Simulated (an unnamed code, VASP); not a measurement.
## N: VASP beside the unnamed code

POSCAR

```
N
1.0
    3.5804205417     -0.0207664391      0.0000000000
   -1.8081945347      3.1111183649      0.0000000000
    0.0000000000      0.0000000000      7.6415144716
N
4
Direct
    0.3333333333      0.6666666667      0.3215707846
    0.3333333333      0.6666666667      0.1784292154
    0.6666666667      0.3333333333      0.8215707846
    0.6666666667      0.3333333333      0.6784292154
```

INCAR.step1

```
SYSTEM = N
PREC = Accurate ; ENCUT = 520
ISMEAR = 0 ; SIGMA = 0.01
LREAL = .FALSE. ; LASPH = .TRUE.
NELM = 100 ; NBANDS = 18
GGA = PE ; ALGO = Normal
EDIFF = 1E-4 ; LWAVE = .TRUE.
LCHARG = .FALSE.
```

INCAR.step2

```
SYSTEM = N
PREC = Accurate ; ENCUT = 520
EDIFF = 1E-6 ; ISMEAR = 0
SIGMA = 0.01 ; LREAL = .FALSE.
LASPH = .TRUE. ; NELM = 100
ALGO = Normal ; ISIF = 2
LWAVE = .FALSE. ; LCHARG = .TRUE.
METAGGA = R2SCAN ; LMIXTAU = .TRUE.
LELF = .TRUE. ; LVHAR = .TRUE.
NBANDS = 18 ; ISTART = 1
```

Contents of KPOINTS:

```
regular mesh
0
G
  12 12 4
  0 0 0
```

Input for the unnamed code:

```yaml
crystal:
  lattice:
    - [3.5804205417, -0.0207664391, 0.0]
    - [-1.8081945347, 3.1111183649, 0.0]
    - [0.0, 0.0, 7.6415144716]
  atoms:
    - { symbol: "N", position: [0.3333333333, 0.6666666667, 0.3215707846] }
    - { symbol: "N", position: [0.3333333333, 0.6666666667, 0.1784292154] }
    - { symbol: "N", position: [0.6666666667, 0.3333333333, 0.8215707846] }
    - { symbol: "N", position: [0.6666666667, 0.3333333333, 0.6784292154] }
kpoints:
  mp_grid: { grid: [12, 12, 4] }
  band_path:
    path:
      - [0.0, 0.0, 0.0]
      - [0.5, 0.0, 0.0]
      - [0.3333333333, 0.3333333333, 0.0]
      - [0.0, 0.0, 0.5]
      - [0.5, 0.0, 0.5]
      - [0.3333333333, 0.3333333333, 0.5]
      - [0.166667, 0.145833, 0.0]
      - [0.0, 0.5, 0.0]
    npoints: 1
hamiltonian:
  xc: r2scan
scf:
  occupations: { method: fixed }
  n_extra_bands: 5
output:
  forces: true
  stress: true
  eigenvalues: true
```

Change from the starting cell: shear_xy strain -1.2%.

Alike in both runs: task single point; functional r2SCAN; k mesh 12 × 12 × 4; no spin polarisation.

|  | VASP | unnamed code |
| --- | --- | --- |
| version | VASP 6.6.1 | unnamed code |
| potentials or method | VASP PAW PBE potentials, release 64 (N) | plane waves, PAW |
| plane-wave cutoff (eV) | 520 | 500 |
| occupations | gaussian, width 0.01 eV | fixed |
| valence electrons in the cell | 20 | 20 |

The unnamed code gave:

```
gap on the k mesh at the Fermi level (eV)                     : 7.73
pressure (GPa)                                                : 0.3
traceless stress, the component that is largest in VASP (GPa) : -0.17
rms of the force components (eV/Å)                            : 0.033
```

Task: What did VASP give for the same quantities?

Result: gap on the k mesh at the Fermi level (eV): 7.70; pressure (GPa): 3.1; traceless stress, the component that is largest in VASP (GPa): 6.11; rms of the force components (eV/Å): 1.296.

VASP's potentials were made for PBE, not for r2SCAN. Atom by atom the forces differ by 1.329 eV/Å (rms over components).

Noted on VASP's run: the standard files for N, O and F lose accuracy on very short bonds.

How long it took:

|  | VASP | unnamed code |
| --- | --- | --- |
| wall time | not given | 14 s |
| run on | 1 core | 4 threads |
| processor | Intel Xeon 8259CL | Intel Xeon at 2.7 GHz |
| launch command | `mpirun -np 1 vasp_std > vasp.out` | `dft run input.yaml --threads 4 --pin off --max-ram 4608MiB --backend cpu --events-out ev --progress --plain --runs-dir out` |

Each run was timed once on a host shared with other jobs, which can slow it. A time includes anything else that the run computed. The unnamed code was a development build.
